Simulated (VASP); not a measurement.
Pd: single point with LDA

Crystal: Pd.

```
Pd
1.0
     0.00000    2.15251    2.15251
     2.15251    0.00000    2.15251
     2.15251    2.15251    0.00000
Pd
2
Cartesian
  -0.5381 -0.5381 -0.5381
  0.5381 0.5381 0.5381
```

This isn't the form of Pd at room conditions, which is fcc.

- Program: VASP 6.6.1
- Task: single point
- Functional: LDA
- Potentials or basis: VASP PAW LDA potentials, release 64 (Pd)
- Cutoff: 500 eV
- k mesh: 13 × 13 × 13
- Occupations: fermi-dirac, width 0.1 eV
- Spin: no spin polarisation
- Dipole correction: no
- Further INCAR settings: ALGO = Normal; EDIFF = 1e-06; NBANDS = 17

```json
{"Pressure": "453.2 GPa", "Band gap on the k mesh": "zero (bands 10 and 11 overlap by 1.39 eV)"}
```

Levels at points of the mesh, in eV from the Fermi level:
| k point | band 8 | band 9 | band 10 | band 11 | band 12 | band 13 |
| --- | --- | --- | --- | --- | --- | --- |
| (0.00, 0.00, 0.00) | -4.68 | -4.68 | 0.25 | 0.25 | 13.57 | 13.91 |

Wall time 28 s on 1 thread of Intel Xeon 8481C, on a shared host, peak memory 0.14 GiB.

Caveat: atoms lie so close that the PAW spheres overlap strongly, which falsifies energies and pressures; the cell stands under pressure.
